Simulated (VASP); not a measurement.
Runs of VASP 6.6.1 on LaBi. The structure is that of space group Fm-3m (No. 225), or close to it. The cells are those of the table. 

```tsv
cell	gap on the mesh (eV)	pressure (GPa)
a = 4.514 Å, angles 60.0°, 2 atoms	none	8.3
a = 4.803 Å, angles 60.0°, 2 atoms	none	-2.9
a = 4.565 Å, angles 60.0°, 2 atoms	none	5.7
a = 4.614 Å, angles 60.0°, 2 atoms	none	(b)
a = 4.663 Å, angles 60.0°, 2 atoms	none	(a)
```

Alike in all rows: task single point; level r2SCAN; potentials or basis VASP PAW PBE potentials, release 64 (La, Bi_d); no spin polarisation; k mesh 12 × 12 × 12; cutoff (eV) 550; smearing gaussian 0.1 eV.

Q: Fill in the values left out.

A: (a) 1.5; (b) 3.4.

Caveats: the PAW data sets were made with another functional, which shifts forces and pressure a little; spin-orbit coupling is left out, which moves the levels of the heavy elements; the cell stands under pressure (at least some runs).

A k mesh can miss the band edges, and the runs leave out spin-orbit coupling on Bi, La.

A gap of «none» marks levels without a gap at the run's occupations.

Run times: 5 timed runs behind this (r2SCAN single point; inputs of 2 atoms) needed 3.1 to 5.4 min of wall time each (median 3.4 min), on one MPI rank of Intel Xeon 6975P-C (Granite Rapids). Launch command: `mpirun -np 1 vasp_std > vasp.out`. The hosts were shared with other jobs, which can slow a run.
